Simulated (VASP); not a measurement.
# BaY2 (P-3m1) in VASP: notebook

Runs on BaY2. Level: PBE. Tasks: single point.

Everything below comes from runs of VASP 6.6.1. Logs are shortened: lines on timing, memory, paths and dates and some standing lists are left out, and cuts for length are marked.

### 1 The cell of the first run

It takes space group P-3m1 (No. 164, trigonal). Conventional cell: a = 6.204 Å, b = 6.204 Å, c = 3.799 Å, α = 90.00°, β = 90.00°, γ = 120.00°. Within 5.0 Å of Ba (site symmetry -3m) lie 12 Y at 3.80 to 4.39 Å and 2 Ba at 3.80 Å. Within 5.0 Å of Y (site symmetry 3m) lie 6 Ba at 3.80 to 4.39 Å and 8 Y at 3.80 to 4.39 Å.

### 2 Single point, PBE

Input file INCAR:

```
SYSTEM = BaY2
PREC = Accurate ; ENCUT = 520
EDIFF = 1E-6 ; ISMEAR = 0
SIGMA = 0.1 ; LREAL = .False.
LASPH = .True. ; NELM = 80
ALGO = Normal ; ISIF = 2
LWAVE = .False. ; LCHARG = .False.
GGA = PE ; NBANDS = 23
```

Input file KPOINTS:

```
Automatic mesh
0
Gamma
  3 3 4
  0 0 0
```

Input file POSCAR:

```
BaY2
1.0
    6.2044249200      0.0000000000      0.0000000000
   -3.1022124600      5.3731895900      0.0000000000
    0.0000000000      0.0000000000      3.7994188000
Ba Y
1 2
Direct
    0.0000000000      0.0000000000      0.0000000000
    0.6666666700      0.3333333300      0.6666666700
    0.3333333300      0.6666666700      0.3333333300
```

Potentials or basis: VASP PAW PBE potentials, release 64 (Ba_sv, Y_sv).

Run with:

```sh
$ cat potpaw_PBE.64/Ba_sv/POTCAR potpaw_PBE.64/Y_sv/POTCAR > POTCAR
$ mpirun -np 1 vasp_std > vasp.out
```

OUTCAR:

```text
SYSTEM = BaY2
   PREC = Accurate
   ENCUT = 520
   EDIFF = 1E-6
   ISMEAR = 0
   LREAL = .False.
   LASPH = .True.
   NELM = 80
   ISIF = 2
   GGA = PE

 ion  position               nearest neighbor table
   1  0.000  0.000  0.000-   2 3.80   3 3.80   3 3.80   2 3.80   2 3.80   3 3.80   2 4.39   3 4.39
                             3 4.39   2 4.39   2 4.39   3 4.39
   2  0.667  0.333  0.667-   1 3.80   3 3.80   3 3.80   1 3.80   1 3.80   3 3.80   1 4.39   1 4.39
                             1 4.39
   3  0.333  0.667  0.333-   1 3.80   2 3.80   2 3.80   1 3.80   1 3.80   2 3.80   1 4.39   1 4.39
                             1 4.39

  LATTYP: Found a hexagonal cell.
 ALAT       =     6.2044249200
 C/A-ratio  =     0.6123724356

  Lattice vectors:

 A1 = (   6.2044249200,   0.0000000000,   0.0000000000)
 A2 = (  -3.1022124600,   5.3731895900,   0.0000000000)
 A3 = (   0.0000000000,   0.0000000000,   3.7994188000)

Analysis of symmetry for initial positions (statically):
=====================================================================
 Subroutine PRICEL returns:
 Original cell was already a primitive cell.

 Routine SETGRP: Setting up the symmetry group for a
 hexagonal supercell.

 Subroutine GETGRP returns: Found 12 space group operations
 (whereof 12 operations were pure point group operations)
 out of a pool of 24 trial point group operations.

The static configuration has the point symmetry D_3d.

Analysis of symmetry for dynamics (positions and initial velocities):
=====================================================================
 Subroutine PRICEL returns:
 Original cell was already a primitive cell.

 Routine SETGRP: Setting up the symmetry group for a
 hexagonal supercell.

 Subroutine GETGRP returns: Found 12 space group operations
 (whereof 12 operations were pure point group operations)
 out of a pool of 24 trial point group operations.

The dynamic configuration has the point symmetry D_3d.

 Subroutine INISYM returns: Found 12 space group operations
 (whereof 12 operations are pure point group operations),
 and found     1 'primitive' translations

----------------------------------------------------------------------------------------

                                     Primitive cell

  volume of cell :     126.6633

  direct lattice vectors                    reciprocal lattice vectors
     6.204424920  0.000000000  0.000000000     0.161175292  0.093054599  0.000000000
    -3.102212460  5.373189590  0.000000000     0.000000000  0.186109197  0.000000000
     0.000000000  0.000000000  3.799418800     0.000000000  0.000000000  0.263198150

  length of vectors
     6.204424920  6.204424914  3.799418800     0.186109197  0.186109197  0.263198150

  position of ions in fractional coordinates (direct lattice)
     0.000000000  0.000000000  0.000000000
     0.666666670  0.333333330  0.666666670
     0.333333330  0.666666670  0.333333330

  ion indices of the primitive-cell ions
   primitive index   ion index
                 1           1
                 2           2
                 3           3

----------------------------------------------------------------------------------------

 KPOINTS: Automatic mesh

Automatic generation of k-mesh.
 Grid dimensions read from file:
 generate k-points for:    3    3    4

 Generating k-lattice:

  Cartesian coordinates                     Fractional coordinates (reciprocal lattice)
     0.053725097  0.031018200  0.000000000     0.333333333  0.000000000  0.000000000
     0.000000000  0.062036399  0.000000000     0.000000000  0.333333333  0.000000000
     0.000000000  0.000000000  0.065799538     0.000000000  0.000000000  0.250000000

  Length of vectors
     0.062036399  0.062036399  0.065799538

  Shift w.r.t. Gamma in fractional coordinates (k-lattice)
     0.000000000  0.000000000  0.000000000

 Subroutine IBZKPT returns following result:
 ===========================================

 Found     10 irreducible k-points:

 Following reciprocal coordinates:
            Coordinates               Weight
  0.000000  0.000000  0.000000      1.000000
  0.333333  0.000000  0.000000      6.000000
  0.333333  0.333333  0.000000      2.000000
  0.000000  0.000000  0.250000      2.000000
  0.333333  0.000000  0.250000      6.000000
  0.000000  0.333333  0.250000      6.000000
  0.333333  0.333333  0.250000      4.000000
  0.000000  0.000000  0.500000      1.000000
  0.333333  0.000000  0.500000      6.000000
  0.333333  0.333333  0.500000      2.000000
   k-points           NKPTS =     10   k-points in BZ     NKDIM =     10   number of bands    NBANDS=     23
   number of dos      NEDOS =    301   number of ions     NIONS =      3
   total plane-waves  NPLWV =  64512
   dimension x,y,z NGX =    48 NGY =   48 NGZ =   28
   dimension x,y,z NGXF=    96 NGYF=   96 NGZF=   56
   ions per type =               1   2
   NGX,Y,Z   is equivalent  to a cutoff of  12.86, 12.86, 12.25 a.u.
   NGXF,Y,Z  is equivalent  to a cutoff of  25.72, 25.72, 24.50 a.u.
 SYSTEM =  BaY2
   PREC   = accura    normal or accurate (medium, high low for compatibility)
   ISTART =      0    job   : 0-new  1-cont  2-samecut
   ICHARG =      2    charge: 1-file 2-atom 10-const
   ISPIN  =      1    spin polarized calculation?
   LNONCOLLINEAR =      F non collinear calculations
   LSORBIT =      F    spin-orbit coupling
   LASPH  =      T    aspherical Exc in radial PAW
   ENCUT  =  520.0 eV  38.22 Ry    6.18 a.u.  11.54 11.54  7.06*2*pi/ulx,y,z
   NELM   =     80;   NELMIN=  2; NELMDL= -5     # of ELM steps
   EDIFF  = 0.1E-05   stopping-criterion for ELM
   LREAL  =      F    real-space projection
   EDIFFG = 0.1E-04   stopping-criterion for IOM
   NSW    =      0    number of steps for IOM
   IBRION =     -1    ionic relax: 0-MD 1-quasi-New 2-CG
   NFREE  =      0    steps in history (QN), initial steepest desc. (CG)
   ISIF   =      2    stress and relaxation
   ISYM   =      2    0-nonsym 1-usesym 2-fastsym
   POTIM  = 0.5000    time-step for ionic-motion
   TEBEG  =    0.0;   TEEND  =   0.0 temperature during run
   PSTRESS=    0.0 pullay stress
   NELECT =      32.0000    total number of electrons
   NUPDOWN=      -1.0000    fix difference up-down
   EMIN   =  10.00;   EMAX   =-10.00  energy-range for DOS
   EFERMI =   0.00;   METHOD = LEGACY
   ISMEAR =     0;   SIGMA  =   0.10  broadening in eV -4-tet -1-fermi 0-gaus
   EFERMI_NEDOS =   21; number of points for ismear=-14 and -15
   IALGO  =     38    algorithm
   IMIX   =      4    mixing-type and parameters
     AMIX     =   0.40;   BMIX     =  1.00
     AMIX_MAG =   1.60;   BMIX_MAG =  1.00
  volume/ion in A,a.u.               =      42.22       284.92
  Fermi-wavevector in a.u.,A,eV,Ry     =   1.034923  1.955720 14.572721  1.071065
  Thomas-Fermi vector in A             =   2.169241
   LORBIT       =      0    0 simple, 1 ext, 2 COOP (PROOUT), +10 PAW based schemes
   GGA     = PE    functional components
   LHFCALC =     F    Hartree Fock is set to
   AEXX    =    0.0000 exact exchange contribution
   IVDW    =     0    specifies the selected vdW correction
   LEPSILON=     F    determine dielectric tensor
   LRPA    =     F    only Hartree local field effects (RPA)
 non-spin polarized calculation
 Gauss-broadening in eV      SIGMA  =   0.10
  energy-cutoff  :      520.00
  volume of cell :      126.66
 maximum number of plane-waves:      3447
 NGX is ok and might be reduce to    48

 number of electron      32.0000000 magnetization

 Free energy of the ion-electron system (eV)
  ---------------------------------------------------
  ext. energy  EPLUGINS =         0.00000000
  ---------------------------------------------------
  free energy    TOTEN  =       -13.78654789 eV

  energy without entropy =      -13.73698713  energy(sigma->0) =      -13.76176751

 E-fermi :   2.4759     XC(G=0):  -8.6062

 val. band max:        2.4585769186   @ k =   0.3333   0.0000   0.0000
 cond. band min:       2.5183139009   @ k =   0.0000   0.3333   0.2500
 fundamental gap:      0.0597369822
 Fermi energy:         2.4759454794

 k-point     1 :       0.0000    0.0000    0.0000
  band No.  band energies     occupation
      1     -41.0918      2.00000
      2     -41.0756      2.00000
      3     -25.7095      2.00000
      4     -21.0827      2.00000
      5     -21.0827      2.00000
      6     -20.9783      2.00000
[... 15 lines left out ...]
     22       4.0773      0.00000
     23       5.2570      0.00000

 k-point     2 :       0.3333    0.0000    0.0000
  band No.  band energies     occupation
      1     -41.0884      2.00000
      2     -41.0790      2.00000
      3     -25.7102      2.00000
      4     -21.0913      2.00000
      5     -21.0667      2.00000
      6     -20.9977      2.00000
[... 15 lines left out ...]
     22       4.7426      0.00000
     23       4.7666      0.00000

 k-point     3 :       0.3333    0.3333    0.0000
  band No.  band energies     occupation
      1     -41.0837      2.00000
      2     -41.0837      2.00000
      3     -25.7106      2.00000
      4     -21.0943      2.00000
      5     -21.0346      2.00000
      6     -21.0346      2.00000
[... 15 lines left out ...]
     22       5.1868      0.00000
     23       5.1983      0.00000

 k-point     4 :       0.0000    0.0000    0.2500
  band No.  band energies     occupation
      1     -41.0862      2.00000
      2     -41.0718      2.00000
      3     -25.6628      2.00000
      4     -21.0682      2.00000
      5     -21.0682      2.00000
      6     -21.0068      2.00000
[... 15 lines left out ...]
     22       5.2027      0.00000
     23       5.3189      0.00000

 k-point     5 :       0.3333    0.0000    0.2500
  band No.  band energies     occupation
      1     -41.0831      2.00000
      2     -41.0748      2.00000
      3     -25.6632      2.00000
      4     -21.0756      2.00000
      5     -21.0638      2.00000
      6     -21.0190      2.00000
[... 15 lines left out ...]
     22       4.1746      0.00000
     23       4.4208      0.00000

 k-point     6 :       0.0000    0.3333    0.2500
  band No.  band energies     occupation
      1     -41.0831      2.00000
      2     -41.0748      2.00000
      3     -25.6632      2.00000
      4     -21.0748      2.00000
      5     -21.0617      2.00000
      6     -21.0206      2.00000
[... 15 lines left out ...]
     22       4.5116      0.00000
     23       5.1972      0.00000

 k-point     7 :       0.3333    0.3333    0.2500
  band No.  band energies     occupation
      1     -41.0790      2.00000
      2     -41.0790      2.00000
      3     -25.6635      2.00000
      4     -21.0792      2.00000
      5     -21.0442      2.00000
      6     -21.0442      2.00000
[... 15 lines left out ...]
     22       4.7172      0.00000
     23       4.7244      0.00000

 k-point     8 :       0.0000    0.0000    0.5000
  band No.  band energies     occupation
      1     -41.0804      2.00000
      2     -41.0680      2.00000
      3     -25.6152      2.00000
      4     -21.0811      2.00000
      5     -21.0725      2.00000
      6     -21.0527      2.00000
[... 15 lines left out ...]
     22       5.3416      0.00000
     23       6.4602      0.00000

 k-point     9 :       0.3333    0.0000    0.5000
  band No.  band energies     occupation
      1     -41.0778      2.00000
      2     -41.0706      2.00000
      3     -25.6153      2.00000
      4     -21.0966      2.00000
      5     -21.0846      2.00000
      6     -21.0576      2.00000
[... 15 lines left out ...]
     22       4.9768      0.00000
     23       5.4117      0.00000

 k-point    10 :       0.3333    0.3333    0.5000
  band No.  band energies     occupation
      1     -41.0742      2.00000
      2     -41.0742      2.00000
      3     -25.6153      2.00000
      4     -21.0958      2.00000
      5     -21.0958      2.00000
      6     -21.0630      2.00000
[... 15 lines left out ...]
     22       4.4459      0.00000
     23       4.4472      0.00000

------------------------ aborting loop because EDIFF is reached ----------------------------------------

  FORCE on cell =-STRESS in cart. coord.  units (eV):
  Direction    XX          YY          ZZ          XY          YZ          ZX
  --------------------------------------------------------------------------------------
  -------------------------------------------------------------------------------------
  Total       -0.9286922     -0.9286922     -2.3232116      0.0000000      0.0000000      0.0000000
  in kB      -11.7471236    -11.7471235    -29.3865415      0.0000000      0.0000000      0.0000000
  external PRESSURE =     -17.6269295 kB  Pullay stress =       0.0000000 kB

 VOLUME and BASIS-vectors are now :
 -----------------------------------------------------------------------------
  energy-cutoff  :      520.00
  volume of cell :      126.66
      direct lattice vectors                 reciprocal lattice vectors
     6.204424920  0.000000000  0.000000000     0.161175292  0.093054599  0.000000000
    -3.102212460  5.373189590  0.000000000     0.000000000  0.186109197  0.000000000
     0.000000000  0.000000000  3.799418800     0.000000000  0.000000000  0.263198150

 POSITION                                       TOTAL-FORCE (eV/Angst)
 -----------------------------------------------------------------------------------
      0.00000      0.00000      0.00000         0.000000      0.000000      0.000000
      3.10221      1.79106      2.53295        -0.000000      0.000000      0.025878
     -0.00000      3.58213      1.26647         0.000000     -0.000000     -0.025878
 -----------------------------------------------------------------------------------
    total drift:                               -0.000000      0.000000      0.000000

  FREE ENERGIE OF THE ION-ELECTRON SYSTEM (eV)
  ---------------------------------------------------
  free  energy   TOTEN  =       -13.7865478861 eV

  energy  without entropy=      -13.7369871297  energy(sigma->0) =      -13.76176751
```

Run time: 23 s. Hardware: 1 thread of AMD EPYC 9R45 (Zen 5), shared host; peak memory 0.22 GiB.

What came out:

- Free energy: -13.7865 eV
- Pressure: -1.8 GPa
- Largest force: 0.026 eV/Å
- Band gap on the k mesh: zero (bands 16 and 17 overlap by 0.29 eV)

Forces on the atoms (eV/Å):
```
Ba   0.000  0.000  0.000
Y    0.000  0.000  0.026
Y    0.000  0.000 -0.026
```

Levels at points of the mesh, in eV from the Fermi level:
| k point | band 14 | band 15 | band 16 | band 17 | band 18 | band 19 |
| --- | --- | --- | --- | --- | --- | --- |
| (0.00, 0.00, 0.00) | -0.60 | -0.30 | -0.30 | -0.12 | 0.42 | 0.42 |
| (0.00, 0.00, 0.50) | -1.16 | -1.11 | -1.11 | 0.09 | 0.09 | 0.11 |

Caveat: the k points lie up to 0.41 Å⁻¹ apart; spin-orbit coupling is left out, which moves the levels of the heavy elements.

(Continued in part 2 of 2.)

The gap in the log of VASP goes by the Fermi energy; the results here count the filled bands.